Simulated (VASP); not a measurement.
**Ag: single point with r2SCAN+rVV10**

The system is Ag.

```
CELL_PARAMETERS angstrom
0.00000 2.03813 2.03813
2.03813 0.00000 2.03813
2.03813 2.03813 0.00000
ATOMIC_POSITIONS crystal
Ag 0.00000 0.00000 0.00000
```

| Property | Result |
| --- | --- |
| Program | VASP 6.6.1 |
| Task | single point |
| Functional | r2SCAN |
| Dispersion | rVV10 |
| Potentials or basis | VASP PAW PBE potentials, release 64 (Ag) |
| Cutoff | 550 eV |
| k mesh | 18 × 18 × 18 |
| Occupations | gaussian, width 0.1 eV |
| Spin | no spin polarisation |
| Dipole correction | no |
| Further INCAR settings | ALGO = Normal; EDIFF = 1e-06; NBANDS = 12 |

The pressure is 0.5 GPa and the band gap on the k mesh is zero (an odd number of electrons rules out a gap without spin polarisation).

Levels at points of the mesh, in eV from the Fermi level:
| k point | band 3 | band 4 | band 5 | band 6 | band 7 | band 8 | band 9 | band 10 |
| --- | --- | --- | --- | --- | --- | --- | --- | --- |
| (0.00, 0.00, 0.00) | -5.11 | -5.11 | -4.05 | -4.05 | 16.70 | 20.47 | 20.47 | 20.47 |
| (0.50, 0.00, 0.00) | -5.14 | -3.22 | -3.22 | -0.33 | 3.79 | 15.93 | 18.73 | 18.73 |
| (0.50, 0.50, 0.00) | -3.26 | -3.00 | -3.00 | 1.75 | 7.07 | 11.21 | 11.21 | 17.80 |

Wall time 2.7 min on 1 thread of Intel Xeon 8481C, with other jobs on the host, peak memory 0.24 GiB.

Caveat: the PAW data sets were made with another functional, which shifts forces and pressure a little.
